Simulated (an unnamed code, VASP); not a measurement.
# TiAgC4N4 in VASP and in the unnamed code

```xyz
10
Lattice="6.0298 0.0000 0.0000 0.0000 6.0298 0.0000 0.0000 0.0000 6.0298" Properties=species:S:1:pos:R:3 pbc="T T T"
Ti    3.0149    3.0149    3.0149
Ag    0.0000    0.0000    0.0000
C     1.1674    1.1674    1.1674
C     1.1674    4.8624    4.8624
C     4.8624    1.1674    4.8624
C     4.8624    4.8624    1.1674
N     1.8429    1.8429    1.8429
N     1.8429    4.1869    4.1869
N     4.1869    1.8429    4.1869
N     4.1869    4.1869    1.8429
```

Alike in both runs: task single point; functional PBE; k mesh 4 × 4 × 4; occupations gaussian, width 0.1 eV; collinear spin.

```csv
,VASP,unnamed code
version,VASP 6.6.1,unnamed code
potentials or method,"VASP PAW PBE potentials, release 64 (Ti_sv, Ag_sv_GW, C, N)","scalar-relativistic, plane waves, PAW"
plane-wave cutoff (eV),700,420
valence electrons in the cell,67,67
```

|  | VASP | unnamed code | unnamed code less VASP |
| --- | --- | --- | --- |
| gap on the k mesh at the Fermi level (eV) | none | none | - |
| pressure (GPa) | 2.8 | 2.5 | -0.27 |
| rms of the force components (eV/Å) | 0.770 | 0.648 | -0.1224 |
| net moment per atom (μB) | 0.10 | 0.10 | 0.000 |
| size of the moment on the site where the two differ most (μB) | 0.82 | 0.65 | -0.169 |

Site moments also hang on the region over which each program counts them. Atom by atom the forces differ by 0.182 eV/Å (rms over components). A gap of «none» marks a metal or a gap that the smearing closes.

Noted on VASP's run: the standard files for N, O and F lose accuracy on very short bonds.

Time and hardware:

|  | VASP | unnamed code |
| --- | --- | --- |
| wall time | not given | 35 s |
| run on | 1 core | 1 thread |
| processor | Intel Xeon Platinum 8488C (Sapphire Rapids) | Arm Neoverse V2 |
| launch command | `mpirun -np 1 vasp_std > vasp.out` | `dft run input.yaml --threads 1 --pin off --max-ram 2560MiB --backend cpu --events-out ev --progress --plain --runs-dir out` |

Each time is that of a single run on a shared host, so it is rough. A time includes anything else that the run computed. The unnamed code was a development build.
